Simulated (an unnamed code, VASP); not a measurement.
**Two plane-wave programs on MgO**

```
Mg O
1.0
     0.00000    2.19665    2.19665
     2.19665    0.00000    2.19665
     2.19665    2.19665    0.00000
Mg O
1 1
Direct
  0.00000 0.00000 0.00000
  0.50000 0.50000 0.50000
```

Alike in both runs: task single point; functional PBE; k mesh 10 × 10 × 10; no spin polarisation.

|  | VASP | unnamed code |
| --- | --- | --- |
| version | VASP 6.6.1 | unnamed code |
| potentials or method | VASP PAW PBE potentials, release 64 (Mg_sv, O) | PAW plane waves |
| plane-wave cutoff (eV) | 840 | 420 |
| occupations | fermi-dirac, width 0.1 eV | fermi-dirac |
| valence electrons in the cell | 16 | 16 |

```tsv
	VASP	unnamed code	unnamed code less VASP
pressure (GPa)	-11.9	-11.8	+0.10
```
